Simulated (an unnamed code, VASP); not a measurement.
ZnS: VASP beside the unnamed code

POSCAR

```
ZnS
1.0
    5.3890263884      0.0000000000      0.0000000000
    0.0000000000     -5.3890263884      0.0000000000
    0.0000000000      0.0000000000     -5.3890263884
Zn S
4 4
Direct
   -0.0393637030     -0.0393637030      0.0000000000
    0.5000000000      0.5000000000      0.0000000000
    0.5000000000      0.0000000000      0.5000000000
    0.0000000000      0.5000000000      0.5000000000
    0.7500000000      0.7500000000      0.7500000000
    0.2500000000      0.2500000000      0.7500000000
    0.2500000000      0.7500000000      0.2500000000
    0.7500000000      0.2500000000      0.2500000000
```

File INCAR.step1:

```
ALGO     = Normal         # electronic algorithm
EDIFF    = 1E-4           # SCF threshold, eV
ENCUT    = 520            # plane-wave cutoff, eV
GGA      = PE             # functional
ISMEAR   = 0              # smearing method
LASPH    = True           # aspherical terms in the spheres
LCHARG   = False          # write CHGCAR
LREAL    = False          # projectors in reciprocal space
LWAVE    = True           # write WAVECAR
NBANDS   = 46             # bands
NELM     = 60             # most SCF steps
PREC     = Accurate       # precision mode
SIGMA    = 0.05           # smearing width, eV
```

INCAR.step2

```
ALGO     = Normal         # electronic algorithm
EDIFF    = 1E-6           # SCF threshold, eV
ENCUT    = 520            # plane-wave cutoff, eV
ISIF     = 2              # what is computed and relaxed
ISMEAR   = 0              # smearing method
ISTART   = 1            
LASPH    = True           # aspherical terms in the spheres
LCHARG   = False          # write CHGCAR
LMIXTAU  = True         
LREAL    = False          # projectors in reciprocal space
LWAVE    = False          # write WAVECAR
METAGGA  = R2SCAN         # meta-GGA
NBANDS   = 46             # bands
NELM     = 60             # most SCF steps
PREC     = Accurate       # precision mode
SIGMA    = 0.05           # smearing width, eV
```

The input KPOINTS:

```
k-points
0
Gamma
  4 4 4
```

Input for the unnamed code:

```yaml
crystal:
  lattice:
    - [5.3890263884, 0.0, 0.0]
    - [0.0, -5.3890263884, 0.0]
    - [0.0, 0.0, -5.3890263884]
  atoms:
    - { symbol: Zn, position: [-0.039363703, -0.039363703, 0.0] }
    - { symbol: Zn, position: [0.5, 0.5, 0.0] }
    - { symbol: Zn, position: [0.5, 0.0, 0.5] }
    - { symbol: Zn, position: [0.0, 0.5, 0.5] }
    - { symbol: S, position: [0.75, 0.75, 0.75] }
    - { symbol: S, position: [0.25, 0.25, 0.75] }
    - { symbol: S, position: [0.25, 0.75, 0.25] }
    - { symbol: S, position: [0.75, 0.25, 0.25] }
basis:
  ecutwfc: 500
kpoints:
  mp_grid: { grid: [4, 4, 4] }
hamiltonian:
  xc: r2scan
scf:
  occupations: { method: gaussian, width: 0.05 }
output:
  forces: true
  stress: true
  eigenvalues: true
```

Alike in both runs: task single point; functional r2SCAN; k mesh 4 × 4 × 4; occupations gaussian, width 0.05 eV; no spin polarisation.

|  | VASP | unnamed code |
| --- | --- | --- |
| version | VASP 6.6.1 | unnamed code |
| potentials or method | VASP PAW PBE potentials, release 64 (Zn, S) | scalar-relativistic, plane waves, PAW |
| plane-wave cutoff (eV) | 520 | 500 |
| valence electrons in the cell | 72 | 72 |

The unnamed code gave:

```
gap on the k mesh at the Fermi level (eV)                     : 2.58
least direct gap on the mesh (eV)                             : 2.58
pressure (GPa)                                                : 0.9
traceless stress, the component that is largest in VASP (GPa) : -1.48
rms of the force components (eV/Å)                            : 0.692
```

**Question.** Which values does VASP return?

**Answer.** gap on the k mesh at the Fermi level (eV): 2.59; least direct gap on the mesh (eV): 2.59; pressure (GPa): 1.0; traceless stress, the component that is largest in VASP (GPa): -1.50; rms of the force components (eV/Å): 0.698.

VASP's potentials were made for PBE, not for r2SCAN. Atom by atom the forces differ by 0.008 eV/Å (rms over components).

Run times:

- unnamed code: 30 s of wall time on 1 thread of an Intel Xeon at 2.7 GHz, started by `dft run input.yaml --threads 1 --pin off --max-ram 2560MiB --backend cpu --events-out ev --progress --plain --runs-dir out`.

Each time is that of a single run on a shared host, so it is rough. A time includes anything else that the run computed. The unnamed code was a development build. These times show the scale of the cost.
